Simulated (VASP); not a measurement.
Input of a VASP 6.6.1 run:

POSCAR

```
Hf
1.0
    0.0000000000      2.2284015570      2.2284015570
    2.2284015570      0.0000000000      2.2284015570
    2.2284015570      2.2284015570      0.0000000000
Hf
1
Direct
    0.0000000000      0.0000000000      0.0000000000
```

File INCAR.step1:

```
PREC = Accurate ; ENCUT = 550
ISMEAR = -1 ; SIGMA = 0.1
LREAL = F ; LASPH = T
NELM = 120 ; NBANDS = 11
GGA = PE ; ALGO = Normal
EDIFF = 1E-5 ; LWAVE = T
LCHARG = F ; GGA_COMPAT = F
```

The input INCAR.step2:

```
PREC = Accurate ; ENCUT = 550
EDIFF = 1E-6 ; ISMEAR = -1
SIGMA = 0.1 ; LREAL = F
LASPH = T ; NELM = 120
ALGO = Normal ; ISIF = 2
LWAVE = F ; LCHARG = F
METAGGA = R2SCAN ; LMIXTAU = T
NBANDS = 11 ; ISTART = 1
GGA_COMPAT = F
```

The input KPOINTS:

```
Automatic mesh
0
Gamma
  16 16 16
```

Potentials or basis: VASP PAW PBE potentials, release 64 (Hf_pv).

Command:

```sh
$ cat potpaw_PBE.64/Hf_pv/POTCAR > POTCAR
$ cp INCAR.step1 INCAR
$ mpirun -np 1 vasp_std > vasp.out
$ cp INCAR.step2 INCAR
$ mpirun -np 1 vasp_std > vasp.out
```

Task: Predict the band gap on the k mesh.

Result: Zero (bands 5 and 6 overlap by 2.04 eV).

Task: What does it give for the pressure?

Result: 1.1 GPa.

Caveat: the PAW data sets were made with another functional, which shifts forces and pressure a little; spin-orbit coupling is left out, which moves the levels of the heavy elements.

The r2SCAN single point behind this needed 77 s of wall time on one MPI rank of Intel Xeon (Emerald Rapids). The host was shared, so the time is rough.
